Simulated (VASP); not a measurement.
Here is a VASP 6.6.1 calculation.

File INCAR:

```
PREC = Accurate
ENCUT = 600
EDIFF = 1E-6
ISMEAR = 0
SIGMA = 0.1
LREAL = False
LASPH = True
NELM = 200
ALGO = Normal
ISIF = 2
LWAVE = False
LCHARG = False
GGA = PE
NBANDS = 27
GGA_COMPAT = False
LMAXMIX = 6
```

KPOINTS

```
Automatic mesh
0
Gamma
  4 4 4
```

Contents of POSCAR:

```
Tb2GeO
1.0
    4.6670354706      0.0000000000      0.0000000000
    0.0000000000      4.6670354706      0.0000000000
    0.0000000000      0.0000000000      3.9347237570
Tb Ge O
2 1 1
Direct
    0.5000000000      0.0000000000      0.5000000000
    0.0000000000      0.5000000000      0.5000000000
    0.5000000000      0.5000000000      0.0000000000
    0.0000000000      0.0000000000      0.5000000000
```

Potentials or basis: VASP PAW PBE potentials, release 64 (Tb_3, Ge_d, O), 4f in core.

Run with:

```console
$ cat potpaw_PBE.64/Tb_3/POTCAR potpaw_PBE.64/Ge_d/POTCAR potpaw_PBE.64/O/POTCAR > POTCAR
$ mpirun -np 1 vasp_std > vasp.out
```

Estimate the band gap on the k mesh.

zero (bands 19 and 20 overlap by 0.66 eV).

What does it give for the pressure?

0.5 GPa.

Stress tensor (GPa, compression positive):
```
 0.99  0.00  0.00
 0.00  0.99  0.00
 0.00  0.00 -0.60
```

Caveat: the k points lie up to 0.40 Å⁻¹ apart, too coarse for converged energies and pressures of a metal; spin-orbit coupling is left out, which moves the levels of the heavy elements; the 4f electrons are frozen in the core, so they carry no moment and show no levels; the run has no spin polarisation. With open d or f shells a metallic result of PBE can be an artefact of self-interaction; +U or a hybrid may open a gap.

The PBE single point behind this (4 atoms in its input) took 30 s on one MPI rank of AMD EPYC 9R45 (Zen 5). The host was shared with other jobs, which can slow a run.
